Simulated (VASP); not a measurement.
PbSe:

```
Pb Se
1.0
     0.00000    3.53069    3.53069
     3.53069    0.00000    3.53069
     3.53069    3.53069    0.00000
Pb Se
1 1
Direct
  0.00000 0.00000 0.00000
  0.25000 0.25000 0.25000
```

This cell differs from its parent crystal: strain +3.1%.

Base run:

- Program: VASP 6.6.1
- Functional: PBE
- Potentials or basis: VASP PAW PBE potentials, release 64 (Pb_d, Se)
- Cutoff: 500 eV
- k mesh: 6 × 6 × 6
- Occupations: fermi-dirac, width 0.02 eV
- Spin: no spin polarisation

Its results: band gap on the k mesh 0.92 eV (least direct gap 1.24 eV); pressure -1.8 GPa.

**Question.** The run is repeated on the same cell with these changes: functional from PBE to r2SCAN; cutoff from 500 eV to 550 eV; occupations from fermi-dirac, width 0.02 eV to gaussian, width 0.01 eV. What comes out?

**Answer.** Band gap on the k mesh 1.11 eV (least direct gap 1.44 eV); pressure -2.6 GPa.

Caveats: the structure was generated, so it needn't be the stable form of PbSe; spin-orbit coupling is left out, which moves the levels of the heavy elements; the PAW data sets were made with another functional, which shifts forces and pressure a little (at least some runs).

A k mesh can miss the band edges.

Wall times with 2 atoms in the input: PBE single point, 41 s; r2SCAN single point, 3.1 min. They ran on one MPI rank of Intel Xeon 8259CL. Launch command: `mpirun -np 1 vasp_std > vasp.out`. The times give a sense of scale, and aren't a controlled comparison. The hosts were shared with other jobs, which can slow a run.
